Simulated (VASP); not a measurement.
**Cr: single point with r2SCAN**

The system is Cr.

```
Cr
1.0
     0.00000    1.77487    1.77487
     1.77487    0.00000    1.77487
     1.77487    1.77487    0.00000
Cr
1
Direct
  0.00000 0.00000 0.00000
```

This cell differs from its parent crystal: volume scaled by 0.96.

```json
{
 "Program": "VASP 6.6.1",
 "Task": "single point",
 "Functional": "r2SCAN",
 "Potentials or basis": "VASP PAW PBE potentials, release 64 (Cr_pv)",
 "Cutoff": "520 eV",
 "k mesh": "17 × 17 × 17",
 "Occupations": "fermi-dirac, width 0.1 eV",
 "Spin": "no spin polarisation"
}
```

The pressure is 12.2 GPa. The band gap on the k mesh is zero (band 6 reaches 14.10 eV, above the bottom of band 7 at 10.62 eV).

Levels at points of the mesh, in eV from the Fermi level:
```
           k point  band 2  band 3  band 4  band 5  band 6  band 7  band 8  band 9  band 10  band 11
(0.00, 0.00, 0.00)  -43.90  -43.90   -8.28   -0.54   -0.54   -0.54    1.64    1.64     3.63    20.74
```

It took 2.6 min on 1 thread of Intel Xeon 8259CL (shared host), peak memory 0.14 GiB.

Caveat: the PAW data sets were made with another functional, which shifts forces and pressure a little; the run has no spin polarisation. Spin polarisation is off, so any magnetic state and its effect on volume and gap are missing.
